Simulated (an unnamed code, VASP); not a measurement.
## One calculation of GaN, two programs

Contents of INCAR:

```
ALGO = Normal
EDIFF = 1E-7
EDIFFG = -0.002
ENCUT = 520
GGA = PS
GGA_COMPAT = False
IBRION = 2
ISIF = 2
ISMEAR = 0
LASPH = True
LCHARG = False
LREAL = False
LWAVE = False
NELM = 120
NELMIN = 4
NSW = 60
PREC = Accurate
SIGMA = 0.02
```

The input KPOINTS:

```
k-points
0
Gamma
  10 10 10
```

POSCAR

```
GaN
1.0
   -0.0119184693      2.2385779064      2.2648387205
    2.2385779064     -0.0119184693      2.2648387205
    2.2266594371      2.2266594371      0.0000000000
Ga N
1 1
Direct
   -0.0006039471     -0.0006039471      0.0006039471
    0.2506039471      0.2506039471      0.2493960529
```

Input for the unnamed code:

```yaml
crystal:
  lattice:
    - [-0.0119184693, 2.2385779064, 2.2648387205]
    - [2.2385779064, -0.0119184693, 2.2648387205]
    - [2.2266594371, 2.2266594371, 0.0]
  atoms:
    - { symbol: Ga, position: [-0.0006039471, -0.0006039471, 0.0006039471] }
    - { symbol: "N", position: [0.2506039471, 0.2506039471, 0.2493960529] }
basis:
  ecutwfc: 420
kpoints:
  mp_grid: { grid: [10, 10, 10] }
hamiltonian:
  xc: pbesol
  pseudopotentials: { kind: paw, paw: { folder: soft_1 } }
scf:
  occupations: { method: gaussian, width: 0.02 }
output:
  forces: true
  stress: true
  eigenvalues: true
relax:
  adjacent_minimum: "off"
  f_tol: 0.002
  max_steps: 40
```

Change from the starting cell: strained cell.

Alike in both runs: task relaxation of the atoms; functional PBEsol; k mesh 10 × 10 × 10; occupations gaussian, width 0.02 eV; no spin polarisation.

|  | VASP | unnamed code |
| --- | --- | --- |
| version | VASP 6.6.1 | unnamed code |
| potentials or method | VASP PAW PBE potentials, release 64 (Ga_d, N) | scalar-relativistic, plane waves, PAW |
| plane-wave cutoff (eV) | 520 | 420 |
| valence electrons in the cell | 18 | 18 |

|  | VASP | unnamed code | unnamed code less VASP |
| --- | --- | --- | --- |
| gap on the k mesh at the Fermi level, each at its own relaxed structure (eV) | 1.68 | 1.66 | -0.016 |

VASP's potentials were made for PBE, not for PBEsol, and the unnamed code warns of the same on its side. The unnamed code's warnings: stress scf threshold loose.

How long it took:

|  | unnamed code | VASP |
| --- | --- | --- |
| wall time | 7.4 s | not given |
| run on | 4 threads | 1 core |
| processor | Intel Xeon Platinum 8259CL (Skylake/Cascade Lake) | virtual AMD Turin |
| launch command | `dft run input.yaml --threads 4 --pin off --max-ram 10240MiB --backend cpu --events-out ev --progress --plain --runs-dir out` | `mpirun -np 1 vasp_std > vasp.out` |

Each run was timed once on a shared host, so it is rough. The unnamed code's time covers its whole relaxation, of 4 steps. The unnamed code was a development build. These times show the scale of the cost.
